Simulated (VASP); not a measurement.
Write the native input for VASP 6.6.1 that does the following.

- Task: relaxation of cell and atoms
- Functional: PBE
- Potentials or basis: VASP PAW PBE potentials, release 64 (Os, Br)
- Cutoff: 600 eV
- k mesh: 4 × 4 × 4
- Occupations: gaussian, width 0.1 eV
- Spin: no spin polarisation
- Dipole correction: no
- Further INCAR settings: ALGO = Normal; EDIFF = 1e-06; IBRION = 2; EDIFFG = -0.04; NSW = 90; ISIF = 3

The structure of Os3Br lies in POSCAR:

```
Os3Br
1.0
    4.0819265510      0.0000000000      0.0000000000
    0.0000000000      4.0819265510      0.0000000000
    0.0000000000      0.0000000000      4.0819265510
Os Br
3 1
Direct
    0.0000000000      0.5000000000      0.5000000000
    0.5000000000      0.0000000000      0.5000000000
    0.5000000000      0.5000000000      0.0000000000
    0.0000000000      0.0000000000      0.0000000000
```

These files were run (other wordings do the same):

INCAR

```
PREC     = Accurate       # precision mode
ENCUT    = 600            # plane-wave cutoff, eV
EDIFF    = 1E-6           # SCF threshold, eV
ISMEAR   = 0              # smearing method
SIGMA    = 0.1            # smearing width, eV
LREAL    = False          # projectors in reciprocal space
LASPH    = True           # aspherical terms in the spheres
NELM     = 60             # most SCF steps
ALGO     = Normal         # electronic algorithm
ISIF     = 3              # what is computed and relaxed
LWAVE    = False          # write WAVECAR
LCHARG   = False          # write CHGCAR
GGA      = PE             # functional
IBRION   = 2              # ionic algorithm
NSW      = 90             # ionic steps
EDIFFG   = -0.04          # ionic threshold
```

KPOINTS

```
regular mesh
0
Gamma
  4 4 4
```

Potentials or basis: VASP PAW PBE potentials, release 64 (Os, Br).

Command:

```bash
$ cat potpaw_PBE.64/Os/POTCAR potpaw_PBE.64/Br/POTCAR > POTCAR
$ mpirun -np 1 vasp_std > vasp.out
```

Results of the run:

* Relaxed volume: 15.45 Å³/atom
* Relaxed cell: a = 3.954 Å, b = 3.954 Å, c = 3.954 Å, α = 90.00°, β = 90.00°, γ = 90.00°
* Space group after relaxing (to 0.1 Å): Pm-3m (No. 221)
* Energy gained by relaxing: 97.4 meV/atom
* Ionic steps: 5
* Pressure after relaxing: 0.0 GPa
* Band gap on the k mesh: zero (an odd number of electrons rules out a gap without spin polarisation)

Caveat: the k points lie up to 0.40 Å⁻¹ apart in the final cell, too coarse for converged energies and pressures of a metal; spin-orbit coupling is left out, which moves the levels of the heavy elements.

Wall time 47 s on 1 thread of Intel(R) Xeon(R) 6975P-C (Granite Rapids), with other jobs on the host, peak memory 0.21 GiB.
